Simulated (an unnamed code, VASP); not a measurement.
One calculation of Mo2Os, two programs

File INCAR:

```
PREC = Accurate
ENCUT = 600
EDIFF = 1E-7
ISMEAR = 0
SIGMA = 0.1
LREAL = F
LASPH = T
NELM = 100
ALGO = Fast
ISIF = 3
LWAVE = F
LCHARG = F
GGA = PE
IBRION = 2
NSW = 90
EDIFFG = -0.04
```

KPOINTS

```
Automatic mesh
0
Gamma
  6 6 4
```

File POSCAR:

```
Mo2Os
1.0
    3.5002419582      0.0000000000      0.0000000000
   -1.7501209791      3.0312984552      0.0000000000
    0.0000000000      0.0000000000      3.7793310180
Mo Os
2 1
Direct
    0.3333333333      0.6666666667      0.5000000000
    0.6666666667      0.3333333333      0.5000000000
    0.0000000000      0.0000000000      0.0000000000
```

Input for the unnamed code:

```yaml
crystal:
  lattice:
    - [3.5002419582, 0.0, 0.0]
    - [-1.7501209791, 3.0312984552, 0.0]
    - [0.0, 0.0, 3.779331018]
  atoms:
    - { symbol: Mo, position: [0.3333333333, 0.6666666667, 0.5] }
    - { symbol: Mo, position: [0.6666666667, 0.3333333333, 0.5] }
    - { symbol: Os, position: [0.0, 0.0, 0.0] }
basis:
  ecutwfc: 420
kpoints:
  mp_grid: { grid: [6, 6, 4] }
hamiltonian:
  xc: pbe
scf:
  occupations: { method: gaussian, width: 0.1 }
  lower_state_search: "off"
output:
  forces: true
  stress: true
  eigenvalues: true
relax:
  adjacent_minimum: "off"
  f_tol: 0.04
  max_steps: 70
  cell: { stress_tol: 0.4 }
```

Alike in both runs: task relaxation of cell and atoms; functional PBE; k mesh 6 × 6 × 4; occupations gaussian, width 0.1 eV; no spin polarisation.

|  | VASP | unnamed code |
| --- | --- | --- |
| version | VASP 6.6.1 | unnamed code |
| potentials or method | VASP PAW PBE potentials, release 64 (Mo_sv, Os), cutoff 600 eV | scalar-relativistic, plane waves, PAW |
| valence electrons in the cell | 36 | 44 |

```tsv
	VASP	unnamed code	unnamed code less VASP
gap on the k mesh at the Fermi level, each at its own relaxed structure (eV)	none	none	-
relaxed volume (Å³/atom)	15.41	15.42	+0.014
relaxed length of the cell vector where the two differ most in proportion (Å)	4.389	4.392	+0.0024
```

A gap of «none» marks a metal or a gap that the smearing closes. VASP's potentials hold 36 valence electrons a cell and the unnamed code's 44, so a difference there can come from the potentials and not from the codes.

The k mesh is coarse, so the values compare programs but aren't converged. Spin-orbit coupling is off throughout. Noted on VASP's run: the volume moved by over 15 %.

Time and hardware:

- unnamed code: 14 s of wall time on 1 thread of an Intel Xeon Platinum 8581C (Emerald Rapids), started by `dft run input.yaml --threads 1 --pin off --max-ram 2560MiB --backend cpu --events-out ev --progress --plain --runs-dir out`.

Each run was timed once on a shared host, so it is rough. The unnamed code's time covers its whole relaxation, of 14 steps. The unnamed code was a development build.
